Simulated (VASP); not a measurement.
Input of a VASP 6.6.1 run:

File INCAR:

```
ALGO = Normal ; EDIFF = 1E-6
ENCUT = 400 ; GGA = PE
GGA_COMPAT = F ; ISIF = 2
ISMEAR = 0 ; LASPH = T
LCHARG = F ; LREAL = F
LWAVE = F ; NBANDS = 8
NELM = 120 ; NELMDL = -8
PREC = Accurate ; SIGMA = 0.01
```

Contents of KPOINTS:

```
k-points
0
Gamma
  1 1 1
```

File POSCAR:

```
H
1.0
   10.0000000000      0.0000000000      0.0000000000
    0.0000000000     10.5000000000      0.0000000000
    0.0000000000      0.0000000000     11.0000000000
H
2
Direct
    0.5000000000      0.5000000000      0.4658761417
    0.5000000000      0.5000000000      0.5341238583
```

Potentials or basis: VASP PAW PBE potentials, release 64 (H).

Launch:

```console
$ cat potpaw_PBE.64/H/POTCAR > POTCAR
$ mpirun -np 1 vasp_gam > vasp.out
```

**Question.** What does it give for the gap between the frontier levels?

**Answer.** 10.15 eV.

Forces in eV/Å, atoms in the order of the input:
```
H    0.000  0.000  0.003
H    0.000  0.000 -0.003
```

Time and hardware: the PBE single point behind this (2 atoms in its input) took 22 s of wall time on one MPI rank of AMD EPYC 9R45 (Zen 5). The host was shared with other jobs, which can slow a run.
